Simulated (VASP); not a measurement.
Runs of VASP 6.6.1 on BN. The structure is that of space group F-43m (No. 216), or close to it. The cells are those of the table. 

```csv
task,cell,gap on the mesh (eV),pressure (GPa)
single point,"a = 2.572 Å, angles 60.0°, 2 atoms",4.47,-3.7
relaxation of cell and atoms,"relaxed from a = 2.563 Å, angles 60.0°, 2 atoms",4.49,-0.1
relaxation of cell and atoms,"relaxed from a = 2.560 Å, angles 60.0°, 2 atoms",4.49,0.0
single point,"a = 2.555 Å, angles 60.0°, 2 atoms",4.50,(a)
```

Alike in all rows: level PBE; potentials or basis VASP PAW PBE potentials, release 64 (B, N); no spin polarisation; k mesh 19 × 19 × 19; cutoff (eV) 600; smearing fermi-dirac 0.02 eV.

Question: Fill in the values left out.

Answer: (a) 3.8.

Caveats: an odd mesh through Γ misses points on the zone boundary, where band edges can lie; the cell stands under tension (at least some runs); the relaxation stopped at its first step, so nothing moved (at least some runs); the cell stands under pressure (at least some runs).

Time and hardware: 4 timed runs behind this (inputs of 2 atoms) needed 9 to 28 s of wall time each, on one MPI rank of AMD EPYC 7R13 (Zen 3) or Intel Xeon 8481C. The hosts were shared with other jobs, which can slow a run.
